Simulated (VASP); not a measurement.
## Ge: single point with PBE

The system is Ge.

```
Ge
1.0
     2.05572   -4.80713    0.00000
     2.05572    4.80713    0.00000
     0.00000    0.00000   12.37880
Ge
10
Direct
  0.75000 0.25000 0.05494
  0.25000 0.75000 0.94506
  0.07287 0.92713 0.79618
  0.92713 0.07287 0.20382
  0.42713 0.57287 0.79618
  0.57287 0.42713 0.20382
  0.60159 0.39841 0.41595
  0.39841 0.60159 0.58405
  0.89841 0.10159 0.41595
  0.10159 0.89841 0.58405
```

The cell was generated, and may not be a known phase.

```yaml
Program: VASP 6.6.1
Task: single point
Functional: PBE
Potentials_or_basis: VASP PAW PBE potentials, release 64 (Ge_d)
Cutoff: 520 eV
k_mesh: 4 × 4 × 2
Occupations: gaussian, width 0.1 eV
Spin: no spin polarisation
Dipole_correction: no
Further_INCAR_settings: ALGO = Normal; EDIFF = 1e-07; NBANDS = 81
```

```yaml
Pressure: 0.0 GPa
Largest_force: 0.023 eV/Å
Band_gap_on_the_k_mesh: zero (bands 70 and 71 overlap by 1.08 eV)
```

Forces in eV/Å, atoms in the order of the input:
```
Ge   0.000  0.000  0.010
Ge   0.000  0.000 -0.010
Ge   0.000 -0.014 -0.002
Ge   0.000  0.014  0.002
Ge   0.000  0.014 -0.002
Ge   0.000 -0.014  0.002
Ge   0.000  0.022 -0.007
Ge   0.000 -0.022  0.007
Ge   0.000 -0.022 -0.007
Ge   0.000  0.022  0.007
```

Stress tensor (GPa, compression positive):
```
-0.17  0.00  0.00
 0.00 -0.03  0.00
 0.00  0.00  0.16
```

Levels at points of the mesh, in eV from the Fermi level:
| k point | band 68 | band 69 | band 70 | band 71 | band 72 | band 73 |
| --- | --- | --- | --- | --- | --- | --- |
| (0.00, 0.00, 0.00) | -1.44 | -1.13 | -0.83 | 0.22 | 0.85 | 1.14 |
| (0.50, 0.00, 0.00) | -1.91 | -0.71 | -0.71 | 0.16 | 0.16 | 1.93 |
| (0.50, 0.50, 0.00) | -0.50 | -0.38 | 0.57 | 0.73 | 1.23 | 1.67 |
| (0.00, 0.00, 0.50) | -0.79 | -0.79 | -0.67 | -0.43 | 0.53 | 0.82 |
| (0.50, 0.00, 0.50) | -1.90 | -0.50 | -0.50 | 0.14 | 0.14 | 1.51 |
| (0.50, 0.50, 0.50) | 0.12 | 0.21 | 0.64 | 1.01 | 1.32 | 1.42 |

Wall time 9.5 min on 1 thread of Intel(R) Xeon(R) Platinum 8259CL CPU @ 2.50GHz (Skylake/Cascade Lake), with other jobs on the host, peak memory 0.47 GiB.

Caveat: the k points lie up to 0.42 Å⁻¹ apart, too coarse for converged energies and pressures of a metal.
